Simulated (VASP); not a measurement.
Set up this calculation in VASP 6.6.1, as the native input.

| Item | Value |
| --- | --- |
| Task | relaxation of cell and atoms |
| Functional | LDA |
| Potentials or basis | VASP PAW LDA potentials, release 64 (Ir) |
| Cutoff | 500 eV |
| k mesh | 16 × 16 × 16 |
| Occupations | fermi-dirac, width 0.15 eV |
| Spin | no spin polarisation |
| Dipole correction | no |
| Further INCAR settings | ALGO = Normal; EDIFF = 1e-07; IBRION = 2; EDIFFG = -0.001; NSW = 80; ISIF = 3 |

The structure of Ir lies in POSCAR:

```
Ir
1.0
    0.0000000000      1.9058703442      1.9058703442
    1.9058703442      0.0000000000      1.9058703442
    1.9058703442      1.9058703442      0.0000000000
Ir
1
Direct
    0.0000000000      0.0000000000      0.0000000000
```

These files were run (other wordings do the same):

INCAR

```
SYSTEM = Ir
  PREC = Accurate
  ENCUT = 500
  EDIFF = 1E-7
  ISMEAR = -1
  SIGMA = 0.15
  LREAL = .False.
  LASPH = .True.
  NELM = 120
  ALGO = Normal
  ISIF = 3
  LWAVE = .False.
  LCHARG = .False.
  IBRION = 2
  NSW = 80
  EDIFFG = -0.001
  GGA_COMPAT = .False.
  NELMIN = 4
```

KPOINTS

```
regular mesh
0
Gamma
  16 16 16
  0 0 0
```

Potentials or basis: VASP PAW LDA potentials, release 64 (Ir).

Launch:

```sh
$ cat potpaw_LDA.64/Ir/POTCAR > POTCAR
$ mpirun -np 1 vasp_std > vasp.out
```

Results of the run:

The relaxed volume is 13.95 Å³/atom. The relaxed cell is a = 2.702 Å, b = 2.702 Å, c = 2.702 Å, α = 60.00°, β = 60.00°, γ = 60.00°. The space group after relaxing (to 0.1 Å) is Fm-3m (No. 225). The energy gained by relaxing is 1.1 meV/atom, the ionic steps are 12 and the pressure after relaxing is 0.0 GPa. The band gap on the k mesh is zero (an odd number of electrons rules out a gap without spin polarisation).

Caveat: spin-orbit coupling is left out, which moves the levels of the heavy elements.

It took 90 s on 1 thread of Intel Xeon 8259CL, with other jobs on the host, peak memory 0.14 GiB.
